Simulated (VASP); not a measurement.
# TaN (I4mm) in VASP: single point with LDA

Aim: the single point of TaN with LDA.

All numbers are computed with VASP 6.6.1; they aren't measurements. Logs are shortened: lines on timing, memory, paths and dates and some standing lists are left out, and cuts for length are marked.

**1. The cell of the first run**

It takes space group I4mm (No. 107, tetragonal). Conventional cell: a = 3.074 Å, b = 3.074 Å, c = 4.348 Å, α = 90.00°, β = 90.00°, γ = 90.00°. Ta (site symmetry 4mm) has 6 N at 2.11 to 2.24 Å within 2.8 Å. Within 2.8 Å of N (site symmetry 4mm) lie 6 Ta at 2.11 to 2.24 Å.

**2. Single point, LDA (atoms displaced along a vibrational mode)**

INCAR reads:

```
SYSTEM = TaN
PREC = Accurate ; ENCUT = 1330
EDIFF = 1E-6 ; ISMEAR = 0
SIGMA = 0.15 ; LREAL = .False.
LASPH = .True. ; NELM = 120
ALGO = Normal ; ISIF = 2
LWAVE = .False. ; LCHARG = .True.
LELF = .True. ; LVHAR = .True.
NBANDS = 16 ; GGA_COMPAT = .False.
```

KPOINTS reads:

```
regular mesh
0
Gamma
  18 18 18
  0 0 0
```

POSCAR reads:

```
TaN
1.0
    0.0000000000      2.1738356505      2.1738356505
    2.1738356505      0.0000000000      2.1738356505
    2.1738356505      2.1738356505      0.0000000000
Ta N
1 1
Direct
    0.4989139126      0.5010860874      0.5010860874
    0.0140304995     -0.0140304995     -0.0140304995
```

Potentials or basis: VASP PAW LDA potentials, release 64 (Ta_sv_GW, N_h).

Command:

```console
$ cat potpaw_LDA.64/Ta_sv_GW/POTCAR potpaw_LDA.64/N_h/POTCAR > POTCAR
$ mpirun -np 1 vasp_std > vasp.out
```

OUTCAR:

```text
SYSTEM = TaN
   PREC = Accurate
   ENCUT = 1330
   EDIFF = 1E-6
   ISMEAR = 0
   LREAL = .False.
   LASPH = .True.
   NELM = 120
   ISIF = 2

 ion  position               nearest neighbor table
   1  0.499  0.501  0.501-   2 2.11   2 2.17   2 2.17   2 2.17   2 2.17   2 2.24
   2  0.014  0.986  0.986-   1 2.11   1 2.17   1 2.17   1 2.17   1 2.17   1 2.24

  LATTYP: Found a face centered cubic cell.
 ALAT       =     4.3476713010

  Lattice vectors:

 A1 = (   0.0000000000,   2.1738356505,   2.1738356505)
 A2 = (   2.1738356505,   0.0000000000,   2.1738356505)
 A3 = (   2.1738356505,   2.1738356505,   0.0000000000)

Analysis of symmetry for initial positions (statically):
=====================================================================
 Subroutine PRICEL returns:
 Original cell was already a primitive cell.

 Routine SETGRP: Setting up the symmetry group for a
 face centered cubic supercell.

 Subroutine GETGRP returns: Found  8 space group operations
 (whereof  8 operations were pure point group operations)
 out of a pool of 48 trial point group operations.

The static configuration has the point symmetry C_4v.

Analysis of symmetry for dynamics (positions and initial velocities):
=====================================================================
 Subroutine PRICEL returns:
 Original cell was already a primitive cell.

 Routine SETGRP: Setting up the symmetry group for a
 face centered cubic supercell.

 Subroutine GETGRP returns: Found  8 space group operations
 (whereof  8 operations were pure point group operations)
 out of a pool of 48 trial point group operations.

The dynamic configuration has the point symmetry C_4v.

 Subroutine INISYM returns: Found  8 space group operations
 (whereof  8 operations are pure point group operations),
 and found     1 'primitive' translations

----------------------------------------------------------------------------------------

                                     Primitive cell

  volume of cell :      20.5452

  direct lattice vectors                    reciprocal lattice vectors
     0.000000000  2.173835651  2.173835651    -0.230008188  0.230008188  0.230008188
     2.173835651  0.000000000  2.173835651     0.230008188 -0.230008188  0.230008188
     2.173835651  2.173835651  0.000000000     0.230008188  0.230008188 -0.230008188

  length of vectors
     3.074267859  3.074267859  3.074267859     0.398385869  0.398385869  0.398385869

  position of ions in fractional coordinates (direct lattice)
     0.498913913  0.501086087  0.501086087
     0.014030500  0.985969500  0.985969500

  ion indices of the primitive-cell ions
   primitive index   ion index
                 1           1
                 2           2

----------------------------------------------------------------------------------------

 KPOINTS: regular mesh

Automatic generation of k-mesh.
 Grid dimensions read from file:
 generate k-points for:   18   18   18

 Generating k-lattice:

  Cartesian coordinates                     Fractional coordinates (reciprocal lattice)
    -0.012778233  0.012778233  0.012778233     0.055555556  0.000000000  0.000000000
     0.012778233 -0.012778233  0.012778233     0.000000000  0.055555556  0.000000000
     0.012778233  0.012778233 -0.012778233     0.000000000  0.000000000  0.055555556

  Length of vectors
     0.022132548  0.022132548  0.022132548

  Shift w.r.t. Gamma in fractional coordinates (k-lattice)
     0.000000000  0.000000000  0.000000000

 Subroutine IBZKPT returns following result:
 ===========================================

 Found    480 irreducible k-points:

 Following reciprocal coordinates:
            Coordinates               Weight
  0.000000  0.000000  0.000000      1.000000
  0.055556  0.000000  0.000000      8.000000
  0.111111  0.000000  0.000000      8.000000
  0.166667  0.000000  0.000000      8.000000
  0.222222  0.000000  0.000000      8.000000
  0.277778  0.000000  0.000000      8.000000
[... 16 lines left out ...]
  0.388889  0.055556  0.000000     16.000000
  0.000000  0.388889  0.055556      8.000000
 [... further k-points ...]
   k-points           NKPTS =    480   k-points in BZ     NKDIM =    480   number of bands    NBANDS=     16
   number of dos      NEDOS =    301   number of ions     NIONS =      2
   total plane-waves  NPLWV =  64000
   dimension x,y,z NGX =    40 NGY =   40 NGZ =   40
   dimension x,y,z NGXF=    80 NGYF=   80 NGZF=   80
   ions per type =               1   1
   NGX,Y,Z   is equivalent  to a cutoff of  21.63, 21.63, 21.63 a.u.
   NGXF,Y,Z  is equivalent  to a cutoff of  43.26, 43.26, 43.26 a.u.
 SYSTEM =  TaN
   PREC   = accura    normal or accurate (medium, high low for compatibility)
   ISTART =      0    job   : 0-new  1-cont  2-samecut
   ICHARG =      2    charge: 1-file 2-atom 10-const
   ISPIN  =      1    spin polarized calculation?
   LNONCOLLINEAR =      F non collinear calculations
   LSORBIT =      F    spin-orbit coupling
   LASPH  =      T    aspherical Exc in radial PAW
   ENCUT  = 1330.0 eV  97.75 Ry    9.89 a.u.   9.14  9.14  9.14*2*pi/ulx,y,z
   NELM   =    120;   NELMIN=  2; NELMDL= -5     # of ELM steps
   EDIFF  = 0.1E-05   stopping-criterion for ELM
   LREAL  =      F    real-space projection
   EDIFFG = 0.1E-04   stopping-criterion for IOM
   NSW    =      0    number of steps for IOM
   IBRION =     -1    ionic relax: 0-MD 1-quasi-New 2-CG
   NFREE  =      0    steps in history (QN), initial steepest desc. (CG)
   ISIF   =      2    stress and relaxation
   ISYM   =      2    0-nonsym 1-usesym 2-fastsym
   POTIM  = 0.5000    time-step for ionic-motion
   TEBEG  =    0.0;   TEEND  =   0.0 temperature during run
   PSTRESS=    0.0 pullay stress
   NELECT =      18.0000    total number of electrons
   NUPDOWN=      -1.0000    fix difference up-down
   EMIN   =  10.00;   EMAX   =-10.00  energy-range for DOS
   EFERMI =   0.00;   METHOD = LEGACY
   ISMEAR =     0;   SIGMA  =   0.15  broadening in eV -4-tet -1-fermi 0-gaus
   EFERMI_NEDOS =   21; number of points for ismear=-14 and -15
   IALGO  =     38    algorithm
   IMIX   =      4    mixing-type and parameters
     AMIX     =   0.40;   BMIX     =  1.00
     AMIX_MAG =   1.60;   BMIX_MAG =  1.00
  volume/ion in A,a.u.               =      10.27        69.32
  Fermi-wavevector in a.u.,A,eV,Ry     =   1.566495  2.960246 33.387418  2.453906
  Thomas-Fermi vector in A             =   2.668814
   LORBIT       =      0    0 simple, 1 ext, 2 COOP (PROOUT), +10 PAW based schemes
   GGA     = CA    functional components
   LHFCALC =     F    Hartree Fock is set to
   AEXX    =    0.0000 exact exchange contribution
   IVDW    =     0    specifies the selected vdW correction
   LEPSILON=     F    determine dielectric tensor
   LRPA    =     F    only Hartree local field effects (RPA)
 non-spin polarized calculation
 Gauss-broadening in eV      SIGMA  =   0.15
  energy-cutoff  :     1330.00
  volume of cell :       20.55
 maximum number of plane-waves:      2285
 NGX is ok and might be reduce to    40

 number of electron      18.0000000 magnetization

 Free energy of the ion-electron system (eV)
  ---------------------------------------------------
  ext. energy  EPLUGINS =         0.00000000
  ---------------------------------------------------
  free energy    TOTEN  =       -26.65575830 eV

  energy without entropy =      -26.64660731  energy(sigma->0) =      -26.65118281

 E-fermi :  14.3650     XC(G=0): -14.2771

 val. band max:       14.3594183961   @ k =   0.0000   0.2778   0.0556
 cond. band min:      14.3670380920   @ k =   0.0000   0.3889   0.0556
 fundamental gap:      0.0076196959
 Fermi energy:        14.3650354373

 k-point     1 :       0.0000    0.0000    0.0000
  band No.  band energies     occupation
      1     -54.6887      2.00000
      2     -21.1049      2.00000
      3     -21.1004      2.00000
      4     -21.1004      2.00000
      5      -4.4985      2.00000
      6      10.3672      2.00000
[... 8 lines left out ...]
     15      23.6166      0.00000
     16      39.1613      0.00000

 k-point     2 :       0.0556    0.0000    0.0000
  band No.  band energies     occupation
      1     -54.6866      2.00000
      2     -21.1349      2.00000
      3     -21.1059      2.00000
      4     -21.1033      2.00000
      5      -4.4169      2.00000
      6       9.8756      2.00000
[... 8 lines left out ...]
     15      23.8577      0.00000
     16      37.8545      0.00000

 k-point     3 :       0.1111    0.0000    0.0000
  band No.  band energies     occupation
      1     -54.6807      2.00000
      2     -21.2276      2.00000
      3     -21.1143      2.00000
      4     -21.1116      2.00000
      5      -4.1794      2.00000
      6       9.0363      2.00000
[... 8 lines left out ...]
     15      24.5403      0.00000
     16      35.8161      0.00000

 k-point     4 :       0.1667    0.0000    0.0000
  band No.  band energies     occupation
      1     -54.6716      2.00000
      2     -21.3669      2.00000
      3     -21.1270      2.00000
      4     -21.1243      2.00000
      5      -3.8067      2.00000
      6       8.0608      2.00000
[... 8 lines left out ...]
     15      25.5330      0.00000
     16      33.8570      0.00000
[... 324 lines left out ...]
 k-point    22 :       0.0000    0.3333    0.0556
  band No.  band energies     occupation
      1     -54.6396      2.00000
      2     -21.8086      2.00000
      3     -21.1880      2.00000
      4     -21.1713      2.00000
      5      -2.4113      2.00000
      6       5.4544      2.00000
[... 8 lines left out ...]
     15      26.8771      0.00000
     16      29.7978      0.00000

 k-point    23 :       0.3889    0.0556    0.0000
  band No.  band energies     occupation
      1     -54.6297      2.00000
      2     -21.9416      2.00000
      3     -21.2003      2.00000
      4     -21.1875      2.00000
      5      -1.9019      2.00000
      6       4.7222      2.00000
[... 8 lines left out ...]
     15      26.4360      0.00000
     16      28.3851      0.00000

 k-point    24 :       0.0000    0.3889    0.0556
  band No.  band energies     occupation
      1     -54.6297      2.00000
      2     -21.9421      2.00000
      3     -21.1983      2.00000
      4     -21.1892      2.00000
      5      -1.9004      2.00000
      6       4.7218      2.00000
[... 8 lines left out ...]
     15      26.4551      0.00000
     16      28.3707      0.00000

 [... further k-points ...]
[... 5 lines left out ...]
  --------------------------------------------------------------------------------------
  -------------------------------------------------------------------------------------
  Total        0.4840183      0.1723960      0.1723960      0.0000000      0.0000000      0.0000000
  in kB       37.7452452     13.4439775     13.4439775      0.0000000      0.0000000      0.0000000
  external PRESSURE =      21.5444001 kB  Pullay stress =       0.0000000 kB

 VOLUME and BASIS-vectors are now :
 -----------------------------------------------------------------------------
  energy-cutoff  :     1330.00
  volume of cell :       20.55
      direct lattice vectors                 reciprocal lattice vectors
     0.000000000  2.173835651  2.173835651    -0.230008188  0.230008188  0.230008188
     2.173835651  0.000000000  2.173835651     0.230008188 -0.230008188  0.230008188
     2.173835651  2.173835651  0.000000000     0.230008188  0.230008188 -0.230008188

 POSITION                                       TOTAL-FORCE (eV/Angst)
 -----------------------------------------------------------------------------------
      2.17856      2.17384      2.17384        -0.598368      0.000000      0.000000
      4.28667      2.17384      2.17384         0.598368      0.000000      0.000000
 -----------------------------------------------------------------------------------
    total drift:                               -0.000038      0.000000      0.000000

  FREE ENERGIE OF THE ION-ELECTRON SYSTEM (eV)
  ---------------------------------------------------
  free  energy   TOTEN  =       -26.6557583045 eV

  energy  without entropy=      -26.6466073101  energy(sigma->0) =      -26.65118281
```

Run time: 10 min. Hardware: 1 thread of Intel Xeon Platinum 8259CL at 2.50GHz (Skylake/Cascade Lake), shared host; peak memory 0.8 GiB.

Results:

```yaml
Free_energy: -26.6558 eV
Pressure: 2.2 GPa
Largest_force: 0.598 eV/Å
Band_gap_on_the_k_mesh: zero (bands 9 and 10 overlap by 4.04 eV)
```

Forces in eV/Å, atoms in the order of the input:
```
Ta  -0.598  0.000  0.000
N    0.598  0.000  0.000
```

Caveat: the cell differs from its parent crystal (atoms displaced along a vibrational mode); spin-orbit coupling is left out, which moves the levels of the heavy elements.
